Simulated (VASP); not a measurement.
A run of VASP 6.6.1:

File INCAR:

```
SYSTEM = Cs7Pb2Br12
  PREC = Accurate
  ENCUT = 400
  EDIFF = 1E-6
  ISMEAR = -1
  SIGMA = 0.05
  LREAL = .FALSE.
  LASPH = .TRUE.
  NELM = 120
  ALGO = Normal
  ISIF = 2
  LWAVE = .FALSE.
  LCHARG = .TRUE.
  GGA = PE
  LELF = .TRUE.
  LVHAR = .TRUE.
  NBANDS = 104
  NELECT = 176.0
  GGA_COMPAT = .FALSE.
```

The input KPOINTS:

```
Automatic mesh
0
G
  1 1 1
  0 0 0
```

File POSCAR:

```
Cs7Pb2Br12
1.0
    6.8650000000      3.9635100000      5.7733330000
   -6.8650000000      3.9635100000      5.7733330000
    0.0000000000     -7.9270190000      5.7733330000
Cs Pb Br
7 2 12
Direct
    1.0698761561      0.7944063819      0.4299727908
    0.1636634581      0.5417552280      0.7716310528
    0.7191995345      0.0248950917      0.6233650370
    0.2696329315      0.1849279060      0.6121540046
    0.8842839806      0.4157916281      0.1296531112
    0.3167352493      0.2841933702      0.1838000632
    0.5601175037      0.8008312692      0.9447730693
    0.0198345706     -0.0873322175      0.0549225884
    0.5073245551      0.5676013213      0.4376146267
    0.0621661847      0.2593111228      0.8841001293
    0.9414659821      0.0371396893      0.3105976363
    0.2477946923      1.0322229516     -0.0513859332
    0.6245910776      0.2798277855      0.3921112348
    0.1419195032      0.4312130210      0.4367867027
    0.4044332031      0.8469095323      0.2112785961
    1.1472803431      0.6638571821      0.1282274828
   -0.1093363898      0.7088136466      0.8576533123
    0.6292695819      0.1468952192      0.9707983482
    0.3603297775      0.8103661941      0.5776528592
    0.7613524379      0.6907624889      0.4734279095
    0.5427649708      0.4818472723      0.7060864711
```

Potentials or basis: VASP PAW PBE potentials, release 64 (Cs_sv, Pb_d, Br).

Launch:

```bash
$ cat potpaw_PBE.64/Cs_sv/POTCAR potpaw_PBE.64/Pb_d/POTCAR potpaw_PBE.64/Br/POTCAR > POTCAR
$ mpirun -np 1 vasp_gam > vasp.out
```

Hardware: 1 thread of Intel Xeon 8481C, on a shared host.

Q: How long does it take, and how much memory?

A: Wall time 2.5 min on 1 thread of Intel Xeon 8481C, on a shared host, peak memory 0.6 GiB. Counts: scf iterations 17, k points 1.
